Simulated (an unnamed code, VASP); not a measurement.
## KMgF3: VASP beside the unnamed code

INCAR

```
PREC     = Accurate       # precision mode
ENCUT    = 840            # plane-wave cutoff, eV
EDIFF    = 1E-7           # SCF threshold, eV
ISMEAR   = 0              # smearing method
SIGMA    = 0.15           # smearing width, eV
LREAL    = False          # projectors in reciprocal space
LASPH    = True           # aspherical terms in the spheres
NELM     = 120            # most SCF steps
ALGO     = Normal         # electronic algorithm
ISIF     = 3              # what is computed and relaxed
LWAVE    = False          # write WAVECAR
LCHARG   = False          # write CHGCAR
GGA      = PE             # functional
IBRION   = 2              # ionic algorithm
NSW      = 36             # ionic steps
EDIFFG   = -0.08          # ionic threshold
GGA_COMPAT= False        
NELMIN   = 4
```

KPOINTS

```
regular mesh
0
Gamma
  3 3 3
```

File POSCAR:

```
KMgF3
1.0
    4.2283792400      0.0000000000      0.0000000000
    0.0000000000      4.2283792400      0.0000000000
    0.0000000000      0.0000000000      4.2283792400
K Mg F
1 1 3
Direct
    0.5000000000      0.5000000000      0.5000000000
    0.0000000000      0.0000000000      0.0000000000
    0.5000000000      0.0000000000      0.0000000000
    0.0000000000      0.5000000000      0.0000000000
    0.0000000000      0.0000000000      0.5000000000
```

Input for the unnamed code:

```yaml
crystal:
  lattice:
    - [4.22837924, 0.0, 0.0]
    - [0.0, 4.22837924, 0.0]
    - [0.0, 0.0, 4.22837924]
  atoms:
    - { symbol: K, position: [0.5, 0.5, 0.5] }
    - { symbol: Mg, position: [0.0, 0.0, 0.0] }
    - { symbol: F, position: [0.5, 0.0, 0.0] }
    - { symbol: F, position: [0.0, 0.5, 0.0] }
    - { symbol: F, position: [0.0, 0.0, 0.5] }
basis:
  ecutwfc: 420
kpoints:
  mp_grid: { grid: [3, 3, 3] }
hamiltonian:
  xc: pbe
scf:
  occupations: { method: gaussian, width: 0.15 }
  lower_state_search: "off"
output:
  forces: true
  stress: true
  eigenvalues: true
relax:
  adjacent_minimum: "off"
  f_tol: 0.08
  max_steps: 16
  cell: { stress_tol: 0.8 }
```

Alike in both runs: task relaxation of cell and atoms; functional PBE; k mesh 3 × 3 × 3; occupations gaussian, width 0.15 eV; no spin polarisation.

|  | VASP | unnamed code |
| --- | --- | --- |
| version | VASP 6.6.1 | unnamed code |
| potentials or method | VASP PAW PBE potentials, release 64 (K_sv, Mg_sv, F) | scalar-relativistic, plane waves, PAW |
| plane-wave cutoff (eV) | 840 | 420 |
| valence electrons in the cell | 40 | 40 |

VASP gave:

```
gap on the k mesh at the Fermi level, each at its own relaxed structure (eV)  : 7.06
relaxed volume (Å³/atom)                                                      : 13.40
relaxed length of the cell vector where the two differ most in proportion (Å) : 4.061
```

Q: Which values does the unnamed code return?

A: gap on the k mesh at the Fermi level, each at its own relaxed structure (eV): 7.12; relaxed volume (Å³/atom): 13.30; relaxed length of the cell vector where the two differ most in proportion (Å): 4.052.

The k mesh is coarse, so the values compare programs but aren't converged.

Time and hardware:

|  | VASP | unnamed code |
| --- | --- | --- |
| wall time | not given | 5.9 s |
| run on | 1 core | 1 thread |
| processor | Intel Xeon Platinum 8259CL (Skylake/Cascade Lake) | Arm Neoverse N1 |
| launch command | `mpirun -np 1 vasp_std > vasp.out` | `dft run input.yaml --threads 1 --pin off --max-ram 2560MiB --backend cpu --events-out ev --progress --plain --runs-dir out` |

Each run was timed once on a shared host, so it is rough. The unnamed code's time covers its whole relaxation, of 4 steps. The unnamed code was a development build.
